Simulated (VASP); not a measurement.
Ru:

```
CELL_PARAMETERS angstrom
2.70580 0.00000 0.00000
-1.35290 2.34329 0.00000
0.00000 0.00000 4.28190
ATOMIC_POSITIONS crystal
Ru 0.33333 0.66667 0.25000
Ru 0.66667 0.33333 0.75000
```

Base run:

```yaml
Program: VASP 6.6.1
Functional: LDA
Potentials_or_basis: VASP PAW LDA potentials, release 64 (Ru_pv)
Cutoff: 500 eV
k_mesh: 14 × 14 × 8
Occupations: fermi-dirac, width 0.03 eV
Spin: no spin polarisation
```

Its results: band gap on the k mesh zero (bands 14 and 15 overlap by 3.15 eV); pressure -11.4 GPa.

The run is repeated on the same cell with these changes: functional from LDA to PBEsol; potentials or basis from VASP PAW LDA potentials, release 64 (Ru_pv) to VASP PAW PBE potentials, release 64 (Ru_pv). What comes out?

Band gap on the k mesh zero (bands 14 and 15 overlap by 3.15 eV); pressure -6.3 GPa.

Caveats: the cell stands under tension; the PAW data sets were made with another functional, which shifts forces and pressure a little (at least some runs).

Wall time of the runs with 2 atoms in the input: LDA single point, 36 s; PBEsol single point, 38 s. They ran on one MPI rank of Intel Xeon Platinum 8259CL (Skylake/Cascade Lake). The times give a sense of scale, and aren't a controlled comparison. The hosts were shared with other jobs, which can slow a run.
